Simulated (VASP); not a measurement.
A run of VASP 6.6.1:

The input INCAR:

```
SYSTEM = Na15Cl16
ALGO = Normal
EDIFF = 1E-6
ENCUT = 520
GGA = PE
ISIF = 2
ISMEAR = 0
KPAR = 2
LASPH = .True.
LCHARG = .False.
LREAL = Auto
LWAVE = .False.
NBANDS = 130
NELECT = 218.0
NELM = 100
PREC = Accurate
SIGMA = 0.02
```

File KPOINTS:

```
Automatic mesh
0
Gamma
  2 2 2
  0.5 0.5 0.5
```

The input POSCAR:

```
Na15Cl16
1.0
   -5.6941867572     -5.6941867572      5.6941867572
    5.6941867572     -5.6941867572     -5.6941867572
    5.6941867572      5.6941867572      5.6941867572
Na Cl
15 16
Direct
    0.1683741754      0.7499999881      0.0816258791
    0.5073187135      0.5107667037      0.0045248779
    0.2481099690      0.4917176270      0.2499711655
    0.0062418044      0.5107667037      0.5034480115
    0.7520512907      0.7499999881      0.4979486309
    0.4990380754      0.7499999881      0.7509618462
    0.0000288891      0.0082823943      0.0018899977
    0.7410291724      0.2468003000      0.0057710612
    0.5088304307      0.2539586532      0.2451281561
    0.2442288178      0.2531996335      0.5089707492
    0.0048717229      0.2460412803      0.7411694909
    0.7417463951      0.4917176270      0.7436075915
    0.7465519101     -0.0107667701      0.2437580745
    0.5063924179      0.0082823943      0.5082535265
    0.2454750888     -0.0107667701      0.7426812959
    0.2567282322      0.7499999881      0.4974574282
    0.0028229668      0.7499999881      0.7639750302
    0.5035901740      0.5049062531      0.5013160126
    0.2521540935      0.4993401378      0.7471859778
   -0.0262017223      0.4496167072     -0.0241815040
    0.7525424934      0.7499999881     -0.0067283533
    0.4860249792      0.7499999881      0.2471770000
   -0.0037384619      0.0007339064      0.5044723018
    0.7528887237      0.2500000546      0.4971113735
    0.4977349042      0.2499999668      0.7522651052
    0.2528887024      0.2500000546     -0.0028886478
   -0.0022651171      0.2499999668      0.2522650839
    0.7455276198      0.4992661149      0.2537384286
    0.7486839968     -0.0049062318      0.7464097476
    0.5028139438      0.0006598835     -0.0021541267
    0.2741816464      0.0503834019      0.2762018646
```

Potentials or basis: VASP PAW PBE potentials, release 64 (Na_pv, Cl).

The run is started by

```sh
$ cat potpaw_PBE.64/Na_pv/POTCAR potpaw_PBE.64/Cl/POTCAR > POTCAR
$ mpirun -np 2 vasp_std > vasp.out
```

Hardware: 2 MPI ranks on Intel(R) Xeon(R) 6975P-C (Granite Rapids), on a shared host.

Estimate the wall time of this run.

Wall time 4.7 min on 2 MPI ranks on Intel(R) Xeon(R) 6975P-C (Granite Rapids), with other jobs on the host, peak memory 0.99 GiB a rank. Counts: scf iterations 16, k points 3.
